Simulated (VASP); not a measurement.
Set up this calculation in VASP 6.6.1, as the native input.

| Property | Result |
| --- | --- |
| Task | single point |
| Functional | PBE |
| Dispersion | D3(BJ) |
| Potentials or basis | VASP PAW PBE potentials, release 64 (W_sv, S, Se) |
| Cutoff | 400 eV |
| k mesh | 12 × 12 × 1 |
| Occupations | gaussian, width 0.02 eV |
| Spin | no spin polarisation |
| Dipole correction | yes |
| Further INCAR settings | ALGO = Normal; EDIFF = 1e-06; NBANDS = 20; NELMDL = -8 |

The structure of WSeS lies in POSCAR:

```
WSeS
1.0
    3.0930000000      0.0000000000      0.0000000000
   -1.5465000000      2.6786165739      0.0000000000
    0.0000000000      0.0000000000     32.0000000000
W S Se
1 1 1
Direct
    0.0000000000      0.0000000000      0.5017373861
    0.3333333333      0.6666666667      0.5482711738
    0.3333333333      0.6666666667      0.4498961738
```

One way to write it, as run:

INCAR

```
SYSTEM = WSeS
  ALGO = Normal
  DIPOL = 0.5 0.5 0.500
  EDIFF = 1E-6
  ENCUT = 400
  GGA = PE
  GGA_COMPAT = .False.
  IDIPOL = 3
  ISIF = 2
  ISMEAR = 0
  IVDW = 12
  LASPH = .True.
  LCHARG = .True.
  LDIPOL = .True.
  LELF = .True.
  LREAL = .False.
  LVACPOTAV = .True.
  LVHAR = .True.
  LWAVE = .False.
  NBANDS = 20
  NELM = 120
  NELMDL = -8
  PREC = Accurate
  SIGMA = 0.02
```

KPOINTS

```
k-points
0
Gamma
  12 12 1
  0 0 0
```

Potentials or basis: VASP PAW PBE potentials, release 64 (W_sv, S, Se).

The run is started by

```sh
$ cat potpaw_PBE.64/W_sv/POTCAR potpaw_PBE.64/S/POTCAR potpaw_PBE.64/Se/POTCAR > POTCAR
$ mpirun -np 1 vasp_std > vasp.out
```

Results of the run:

```yaml
Largest_force: 2.402 eV/Å
Band_gap_on_the_k_mesh: 1.99 eV (least direct gap 2.16 eV)
Dispersion_energy_per_atom: -0.357 eV
```

Caveat: spin-orbit coupling is left out, which moves the levels of the heavy elements.

Wall time 110 s on 1 thread of Intel(R) Xeon(R) Processor (Emerald Rapids), with other jobs on the host, peak memory 0.31 GiB.
